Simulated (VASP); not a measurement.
# Te2Au in VASP: a series of runs

Runs on Te2Au. Level: PBE+D3(BJ). Tasks: single point.

Program: VASP 6.6.1. These are calculated values, not measurements. Logs are shortened: lines on timing, memory, paths and dates and some standing lists are left out, and cuts for length are marked.

## Step 1: The cell of the first run

The cell holds a slab with vacuum, 3 atoms: a = 3.948 Å, b = 3.948 Å, c = 22.918 Å, α = 90.00°, β = 90.00°, γ = 60.41°.

## Step 2: Single point, PBE+D3(BJ)

File INCAR:

```
SYSTEM = Te2Au
ALGO = Normal
DIPOL = 0.5 0.5 0.500
EDIFF = 1E-6
ENCUT = 400
GGA = PE
GGA_COMPAT = .FALSE.
IDIPOL = 3
ISIF = 2
ISMEAR = 0
IVDW = 12
LASPH = .TRUE.
LCHARG = .TRUE.
LDIPOL = .TRUE.
LELF = .TRUE.
LREAL = .FALSE.
LVACPOTAV = .TRUE.
LVHAR = .TRUE.
LWAVE = .FALSE.
NBANDS = 18
NELM = 120
NELMDL = -8
PREC = Accurate
SIGMA = 0.05
```

File KPOINTS:

```
k-points
0
G
  9 9 1
  0 0 0
```

File POSCAR:

```
Te2Au
1.0
    3.9467582608      0.0900204084      0.0000000000
    1.8708922661      3.4763150852      0.0000000000
    0.0000000000      0.0000000000     22.9177164575
Te Au
2 1
Direct
    0.3367506646      0.3367506646      0.4312302169
    0.6642341640      0.6642341640      0.5687697834
    0.0004924314      0.0004924314      0.4999999997
```

Potentials or basis: VASP PAW PBE potentials, release 64 (Te, Au).

Launch:

```bash
$ cat potpaw_PBE.64/Te/POTCAR potpaw_PBE.64/Au/POTCAR > POTCAR
$ mpirun -np 1 vasp_std > vasp.out
```

OUTCAR:

```text
SYSTEM = Te2Au
   EDIFF = 1E-6
   ENCUT = 400
   GGA = PE
   ISIF = 2
   ISMEAR = 0
   IVDW = 12
   LASPH = .TRUE.
   LREAL = .FALSE.
   NELM = 120
   NELMDL = -8
   PREC = Accurate
 IVDW          = 12

 ion  position               nearest neighbor table
   1  0.337  0.337  0.431-   3 2.77   3 2.77   3 2.78
   2  0.664  0.664  0.569-   3 2.77   3 2.77   3 2.78
   3  0.000  0.000  0.500-   2 2.77   2 2.77   1 2.77   1 2.77   1 2.78   2 2.78

  LATTYP: Found a base centered orthorhombic cell.
 ALAT       =     3.9719279029
 B/A-ratio  =     1.7179988991
 C/A-ratio  =     5.7699225710

  Lattice vectors:

 A1 = (  -1.8708922661,  -3.4763150852,   0.0000000000)
 A2 = (   3.9467582608,   0.0900204084,   0.0000000000)
 A3 = (   0.0000000000,   0.0000000000,  22.9177164575)

Analysis of symmetry for initial positions (statically):
=====================================================================
 Subroutine PRICEL returns:
 Original cell was already a primitive cell.

 Routine SETGRP: Setting up the symmetry group for a
 base centered orthorhombic supercell.

 Subroutine GETGRP returns: Found  4 space group operations
 (whereof  2 operations were pure point group operations)
 out of a pool of  8 trial point group operations.

The static configuration has the point symmetry C_1h.
 The point group associated with its full space group is C_2h.

Analysis of symmetry for dynamics (positions and initial velocities):
=====================================================================
 Subroutine PRICEL returns:
 Original cell was already a primitive cell.

 Routine SETGRP: Setting up the symmetry group for a
 base centered orthorhombic supercell.

 Subroutine GETGRP returns: Found  4 space group operations
 (whereof  2 operations were pure point group operations)
 out of a pool of  8 trial point group operations.

The dynamic configuration has the point symmetry C_1h.
 The point group associated with its full space group is C_2h.

 Subroutine INISYM returns: Found  4 space group operations
 (whereof  2 operations are pure point group operations),
 and found     1 'primitive' translations

----------------------------------------------------------------------------------------

                                     Primitive cell

  volume of cell :     310.5753

  direct lattice vectors                    reciprocal lattice vectors
     3.946758261  0.090020408  0.000000000     0.256521360 -0.138055331  0.000000000
     1.870892266  3.476315085  0.000000000    -0.006642711  0.291235913  0.000000000
     0.000000000  0.000000000 22.917716457     0.000000000  0.000000000  0.043634365

  length of vectors
     3.947784751  3.947784751 22.917716457     0.291311659  0.291311659  0.043634365

  position of ions in fractional coordinates (direct lattice)
     0.336750665  0.336750665  0.431230217
     0.664234164  0.664234164  0.568769783
     0.000492431  0.000492431  0.500000000

  ion indices of the primitive-cell ions
   primitive index   ion index
                 1           1
                 2           2
                 3           3

----------------------------------------------------------------------------------------

 KPOINTS: k-points

Automatic generation of k-mesh.
 Grid dimensions read from file:
 generate k-points for:    9    9    1

 Generating k-lattice:

  Cartesian coordinates                     Fractional coordinates (reciprocal lattice)
     0.028502373 -0.015339481  0.000000000     0.111111111 -0.000000000  0.000000000
    -0.000738079  0.032359546  0.000000000     0.000000000  0.111111111  0.000000000
     0.000000000  0.000000000  0.043634365     0.000000000  0.000000000  1.000000000

  Length of vectors
     0.032367962  0.032367962  0.043634365

  Shift w.r.t. Gamma in fractional coordinates (k-lattice)
     0.000000000  0.000000000  0.000000000

 Subroutine IBZKPT returns following result:
 ===========================================

 Found     25 irreducible k-points:

 Following reciprocal coordinates:
            Coordinates               Weight
  0.000000  0.000000  0.000000      1.000000
  0.111111 -0.000000  0.000000      4.000000
  0.222222 -0.000000  0.000000      4.000000
  0.333333 -0.000000  0.000000      4.000000
  0.444444 -0.000000  0.000000      4.000000
  0.111111  0.111111  0.000000      2.000000
[... 16 lines left out ...]
 -0.333333  0.333333  0.000000      2.000000
  0.444444  0.444444  0.000000      2.000000
   k-points           NKPTS =     25   k-points in BZ     NKDIM =     25   number of bands    NBANDS=     18
   number of dos      NEDOS =    301   number of ions     NIONS =      3
   total plane-waves  NPLWV = 117600
   dimension x,y,z NGX =    28 NGY =   28 NGZ =  150
   dimension x,y,z NGXF=    56 NGYF=   56 NGZF=  300
   ions per type =               2   1
   NGX,Y,Z   is equivalent  to a cutoff of  11.79, 11.79, 10.88 a.u.
   NGXF,Y,Z  is equivalent  to a cutoff of  23.58, 23.58, 21.76 a.u.
 SYSTEM =  Te2Au
   PREC   = accura    normal or accurate (medium, high low for compatibility)
   ISTART =      0    job   : 0-new  1-cont  2-samecut
   ICHARG =      2    charge: 1-file 2-atom 10-const
   ISPIN  =      1    spin polarized calculation?
   LNONCOLLINEAR =      F non collinear calculations
   LSORBIT =      F    spin-orbit coupling
   LASPH  =      T    aspherical Exc in radial PAW
   ENCUT  =  400.0 eV  29.40 Ry    5.42 a.u.   6.44  6.44 37.37*2*pi/ulx,y,z
   NELM   =    120;   NELMIN=  2; NELMDL= -8     # of ELM steps
   EDIFF  = 0.1E-05   stopping-criterion for ELM
   LREAL  =      F    real-space projection
   EDIFFG = 0.1E-04   stopping-criterion for IOM
   NSW    =      0    number of steps for IOM
   IBRION =     -1    ionic relax: 0-MD 1-quasi-New 2-CG
   NFREE  =      0    steps in history (QN), initial steepest desc. (CG)
   ISIF   =      2    stress and relaxation
   ISYM   =      2    0-nonsym 1-usesym 2-fastsym
   POTIM  = 0.5000    time-step for ionic-motion
   TEBEG  =    0.0;   TEEND  =   0.0 temperature during run
   PSTRESS=    0.0 pullay stress
   NELECT =      23.0000    total number of electrons
   NUPDOWN=      -1.0000    fix difference up-down
   EMIN   =  10.00;   EMAX   =-10.00  energy-range for DOS
   EFERMI =   0.00;   METHOD = LEGACY
   ISMEAR =     0;   SIGMA  =   0.05  broadening in eV -4-tet -1-fermi 0-gaus
   EFERMI_NEDOS =   21; number of points for ismear=-14 and -15
   IALGO  =     38    algorithm
   IMIX   =      4    mixing-type and parameters
     AMIX     =   0.40;   BMIX     =  1.00
     AMIX_MAG =   1.60;   BMIX_MAG =  1.00
  volume/ion in A,a.u.               =     103.53       698.62
  Fermi-wavevector in a.u.,A,eV,Ry     =   0.687483  1.299154  6.430556  0.472633
  Thomas-Fermi vector in A             =   1.768010
   LORBIT       =      0    0 simple, 1 ext, 2 COOP (PROOUT), +10 PAW based schemes
   GGA     = PE    functional components
   LHFCALC =     F    Hartree Fock is set to
   AEXX    =    0.0000 exact exchange contribution
   IVDW    =    12    specifies the selected vdW correction
   LEPSILON=     F    determine dielectric tensor
   LRPA    =     F    only Hartree local field effects (RPA)
 non-spin polarized calculation
 Gauss-broadening in eV      SIGMA  =   0.05
  energy-cutoff  :      400.00
  volume of cell :      310.58
 maximum number of plane-waves:      5685
 NGX is ok and might be reduce to    28
   NGX = 13   NGY = 13   NGZ = 75

 number of electron      22.9999994 magnetization

 dipolmoment           0.000000      0.000000      0.000000 electrons x Angstroem

 Free energy of the ion-electron system (eV)
  ---------------------------------------------------
  ext. energy  EPLUGINS =         0.00000000
  ---------------------------------------------------
  free energy    TOTEN  =        -9.10549416 eV

  energy without entropy =       -9.10289584  energy(sigma->0) =       -9.10419500

 E-fermi :  -1.5100     XC(G=0):  -3.2404

 val. band max:       -1.5590582169   @ k =   0.3333   0.1111   0.0000
 cond. band min:      -1.4755991776   @ k =   0.4444   0.3333   0.0000
 fundamental gap:      0.0834590392
 Fermi energy:        -1.5100254338

 k-point     1 :       0.0000    0.0000    0.0000
  band No.  band energies     occupation
      1     -14.3026      2.00000
      2     -12.8916      2.00000
      3      -7.5165      2.00000
      4      -7.4648      2.00000
      5      -7.4188      2.00000
      6      -6.4835      2.00000
[... 10 lines left out ...]
     17       3.0107      0.00000
     18       3.6783      0.00000

 k-point     2 :       0.1111   -0.0000    0.0000
  band No.  band energies     occupation
      1     -14.1750      2.00000
      2     -12.8612      2.00000
      3      -7.4667      2.00000
      4      -7.4104      2.00000
      5      -7.3854      2.00000
      6      -6.5319      2.00000
[... 10 lines left out ...]
     17       3.3441      0.00000
     18       3.6869      0.00000

 k-point     3 :       0.2222   -0.0000    0.0000
  band No.  band energies     occupation
      1     -13.8160      2.00000
      2     -12.7853      2.00000
      3      -7.4398      2.00000
      4      -7.3105      2.00000
      5      -7.1270      2.00000
      6      -6.7397      2.00000
[... 10 lines left out ...]
     17       3.8351      0.00000
     18       4.2795      0.00000

 k-point     4 :       0.3333   -0.0000    0.0000
  band No.  band energies     occupation
      1     -13.3168      2.00000
      2     -12.7017      2.00000
      3      -7.4898      2.00000
      4      -7.2788      2.00000
      5      -7.1173      2.00000
      6      -6.7387      2.00000
[... 375 lines left out ...]
      4      -7.2894      2.00000
      5      -6.9018      2.00000
      6      -6.5203      2.00000
[... 10 lines left out ...]
     17       5.1101      0.00000
     18       5.3757      0.00000

 k-point    23 :      -0.3333    0.3333    0.0000
  band No.  band energies     occupation
      1     -12.6093      2.00000
      2     -12.5907      2.00000
      3      -7.4261      2.00000
      4      -7.2628      2.00000
      5      -7.2583      2.00000
      6      -6.5238      2.00000
[... 10 lines left out ...]
     17       5.1937      0.00000
     18       5.8977      0.00000

 k-point    24 :       0.4444    0.4444    0.0000
  band No.  band energies     occupation
      1     -12.9061      2.00000
      2     -12.6104      2.00000
      3      -8.0031      2.00000
      4      -7.3438      2.00000
      5      -6.9811      2.00000
      6      -6.2955      2.00000
[... 10 lines left out ...]
     17       4.3314      0.00000
     18       5.0129      0.00000

 [... further k-points ...]

------------------------ aborting loop because EDIFF is reached ----------------------------------------

 Edisp (eV)   -1.00999

 E8    (eV) :    -0.4898

  FORCE on cell =-STRESS in cart. coord.  units (eV):
  Direction    XX          YY          ZZ          XY          YZ          ZX
  --------------------------------------------------------------------------------------
  -------------------------------------------------------------------------------------
  Total      -0.05411    -0.09392    -0.03865     0.03910     0.03638     0.05934
  in kB      -0.27914    -0.48451    -0.19938     0.20169     0.18766     0.30612
  external pressure =       -0.32 kB  Pullay stress =        0.00 kB

 VOLUME and BASIS-vectors are now :
 -----------------------------------------------------------------------------
  energy-cutoff  :      400.00
  volume of cell :      310.58
      direct lattice vectors                 reciprocal lattice vectors
     3.946758261  0.090020408  0.000000000     0.256521360 -0.138055331  0.000000000
     1.870892266  3.476315085  0.000000000    -0.006642711  0.291235913  0.000000000
     0.000000000  0.000000000 22.917716457     0.000000000  0.000000000  0.043634365

 POSITION                                       TOTAL-FORCE (eV/Angst)
 -----------------------------------------------------------------------------------
      1.95910      1.20097      9.88281        -0.018787     -0.011517      0.008328
      3.86428      2.36888     13.03490         0.018787      0.011517     -0.008328
      0.00286      0.00176     11.45886        -0.000000      0.000000      0.000000
 -----------------------------------------------------------------------------------
    total drift:                                0.000054      0.000033      0.000003

  FREE ENERGIE OF THE ION-ELECTRON SYSTEM (eV)
  ---------------------------------------------------
  free  energy   TOTEN  =       -10.1154872671 eV

  energy  without entropy=      -10.1128889389  energy(sigma->0) =      -10.11418810

 vacuum level on the upper side and lower side of the slab         3.092         3.092
```

It took 4.2 min on 1 thread of Intel Xeon 8259CL, shared host; peak memory 0.39 GiB.

What came out:

```
Free energy                : -10.1155 eV
Largest force              : 0.024 eV/Å
Band gap on the k mesh     : zero (an odd number of electrons rules out a gap without spin polarisation)
Dispersion energy per atom : -0.337 eV
```

Forces in eV/Å, atoms in the order of the input:
```
Te  -0.019 -0.012  0.008
Te   0.019  0.012 -0.008
Au   0.000  0.000  0.000
```

Caveat: spin-orbit coupling is left out, which moves the levels of the heavy elements; an odd number of electrons without spin polarisation forces a metal; a magnetic or distorted state may lie lower.

## Step 3: Single point, PBE+D3(BJ)

This run uses another cell than the first one.

File INCAR:

```
ALGO     = Normal         # electronic algorithm
DIPOL    = 0.5 0.5 0.500
EDIFF    = 1E-6           # SCF threshold, eV
ENCUT    = 400            # plane-wave cutoff, eV
GGA      = PE             # functional
GGA_COMPAT= F            
IDIPOL   = 3            
ISIF     = 2              # what is computed and relaxed
ISMEAR   = 0              # smearing method
IVDW     = 12             # dispersion correction
LASPH    = T              # aspherical terms in the spheres
LCHARG   = T              # write CHGCAR
LDIPOL   = T            
LELF     = T              # ELF
LREAL    = F              # projectors in reciprocal space
LVACPOTAV= T            
LVHAR    = T            
LWAVE    = F              # write WAVECAR
NBANDS   = 18             # bands
NELM     = 120            # most SCF steps
NELMDL   = -8           
PREC     = Accurate       # precision mode
SIGMA    = 0.05           # smearing width, eV
```

File KPOINTS:

```
k-points
0
Gamma
  8 8 1
```

File POSCAR:

```
Te2Au
1.0
    3.9467582608      0.0900204084      0.0000000000
    1.8708922661      3.4763150852      0.0000000000
    0.0000000000      0.0000000000     23.1520927880
Te Au
2 1
Direct
    0.3360027688      0.3360027688      0.4316835585
    0.6649820566      0.6649820566      0.5683164420
    0.0004924347      0.0004924347      0.4999999991
```

Potentials or basis: VASP PAW PBE potentials, release 64 (Te, Au).

Launch:

```bash
$ cat potpaw_PBE.64/Te/POTCAR potpaw_PBE.64/Au/POTCAR > POTCAR
$ mpirun -np 1 vasp_std > vasp.out
```

Run time: 3.3 min. Hardware: 1 thread of Intel Xeon 8259CL, shared host; peak memory 0.38 GiB.

The run converged. Its results:

* Free energy: -10.1056 eV
* Largest force: 0.025 eV/Å
* Band gap on the k mesh: zero (an odd number of electrons rules out a gap without spin polarisation)
* Dispersion energy per atom: -0.336 eV

Forces on the atoms (eV/Å):
```
Te  -0.009 -0.005  0.023
Te   0.009  0.005 -0.023
Au   0.000  0.000  0.000
```

Levels at points of the mesh, in eV from the Fermi level:
```
           k point  band 9  band 10  band 11  band 12  band 13  band 14
(0.00, 0.00, 0.00)   -1.46    -0.22    -0.13     1.26     1.27     3.15
(0.50, 0.00, 0.00)   -4.14    -2.29    -1.93     0.32     0.82     2.01
(0.50, 0.50, 0.00)   -4.10    -2.22    -2.01     0.29     0.79     1.98
```

Caveat: spin-orbit coupling is left out, which moves the levels of the heavy elements; an odd number of electrons without spin polarisation forces a metal; a magnetic or distorted state may lie lower.

The gap in the log of VASP goes by the Fermi energy; the results here count the filled bands.